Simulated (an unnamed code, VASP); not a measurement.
## EuBi: VASP beside the unnamed code

File INCAR:

```
SYSTEM = EuBi
  PREC = Accurate
  ENCUT = 520
  EDIFF = 1E-6
  ISMEAR = 0
  SIGMA = 0.001
  LREAL = .FALSE.
  LASPH = .TRUE.
  NELM = 150
  ALGO = Normal
  ISIF = 2
  LWAVE = .FALSE.
  LCHARG = .FALSE.
  ISPIN = 2
  MAGMOM = 6 0
  LORBIT = 11
  LMAXMIX = 6
  GGA = PE
  NBANDS = 27
```

File KPOINTS:

```
regular mesh
0
G
  10 10 10
  0 0 0
```

POSCAR

```
EuBi
1.0
    0.0000000000      3.7109348306      3.7109348306
    3.7109348306      0.0000000000      3.7109348306
    3.7109348306      3.7109348306      0.0000000000
Eu Bi
1 1
Direct
    0.0000000000      0.0000000000      0.0000000000
    0.2500000000      0.2500000000      0.2500000000
```

Input for the unnamed code:

```yaml
crystal:
  lattice:
    - [0.0, 3.7109348306, 3.7109348306]
    - [3.7109348306, 0.0, 3.7109348306]
    - [3.7109348306, 3.7109348306, 0.0]
  atoms:
    - { symbol: Eu, position: [0.0, 0.0, 0.0], spin: 6.0 }
    - { symbol: Bi, position: [0.25, 0.25, 0.25] }
basis:
  ecutwfc: 420
  ecutrho_ratio: 4
kpoints:
  mp_grid: { grid: [10, 10, 10] }
hamiltonian:
  xc: pbe
scf:
  occupations: { method: gaussian, width: 0.001 }
output:
  forces: true
  stress: true
magnetization:
  spin_polarized: true
```

Alike in both runs: task single point; functional PBE; k mesh 10 × 10 × 10; occupations gaussian, width 0.001 eV; collinear spin.

```csv
,VASP,unnamed code
version,VASP 6.6.1,unnamed code
potentials or method,"VASP PAW PBE potentials, release 64 (Eu, Bi_d)","scalar-relativistic, plane waves, PAW"
plane-wave cutoff (eV),520,420
valence electrons in the cell,32,32
```

VASP gave:

| Property | Result |
| --- | --- |
| pressure (GPa) | -0.1 |
| net moment per atom (μB) | 3.00 |
| size of the moment on the site where the two differ most (μB) | 6.43 |

Q: Which values does the unnamed code return?

A: Pressure (GPa): 0.0; net moment per atom (μB): 3.00; size of the moment on the site where the two differ most (μB): 6.61.

Site moments also hang on the region over which each program counts them. The unnamed code's warnings: given moment on shells.

Spin-orbit coupling is off throughout.

Run times:

- unnamed code: 16 s of wall time on 2 threads of an AMD EPYC 7R43 (Zen 3), started by `dft run input.yaml --threads 2 --pin off --max-ram 2662MiB --backend cpu --events-out ev --progress --plain --runs-dir out`.

Each run was timed once on a shared host, so it is rough. A run may also have computed things that aren't shown. The unnamed code was a development build. These times show the scale of the cost.
